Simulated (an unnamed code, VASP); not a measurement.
# Two plane-wave programs on NbTe

```
CELL_PARAMETERS angstrom
3.75170 0.00000 0.00000
-1.87585 3.24907 0.00000
0.00000 0.00000 3.74282
ATOMIC_POSITIONS crystal
Te 0.66667 0.33333 0.00000
Nb 0.00000 0.00000 0.50000
```

Alike in both runs: task single point; functional HSE06; k mesh 6 × 6 × 4; occupations fermi-dirac, width 0.05 eV; no spin polarisation.

|  | VASP | unnamed code |
| --- | --- | --- |
| version | VASP 6.6.1 | unnamed code |
| potentials or method | VASP PAW PBE potentials, release 64 (Te, Nb_sv) | unnamed-code PAW |
| plane-wave cutoff (eV) | 520 | 420 |
| valence electrons in the cell | 19 | 29 |

The unnamed code gave:

* gap on the k mesh at the Fermi level (eV): none
* pressure (GPa): -9.2
* traceless stress, the component that is largest in VASP (GPa): 0.48

Which values does VASP return?

gap on the k mesh at the Fermi level (eV): none; pressure (GPa): -9.7; traceless stress, the component that is largest in VASP (GPa): 0.38.

A gap of «none» marks a metal or a gap that the smearing closes. VASP's potentials hold 19 valence electrons a cell and the unnamed code's 29, so a difference there can come from the potentials and not from the codes.

The k mesh is coarse, so the values compare programs but aren't converged. Neither program's run includes spin-orbit coupling.

Run times:

|  | VASP | unnamed code |
| --- | --- | --- |
| wall time | not given | 13 s |
| run on | 1 core | 2 threads |
| processor | Intel Xeon 8259CL | AMD EPYC 7R13 (Zen 3) |
| GPUs | none | 1 NVIDIA H100 GPU |
| launch command | `mpirun -np 1 vasp_std > vasp.out` | not recorded |

Each time is that of a single run on a host shared with other jobs, which can slow it. A time includes anything else that the run computed. The unnamed code was a development build.
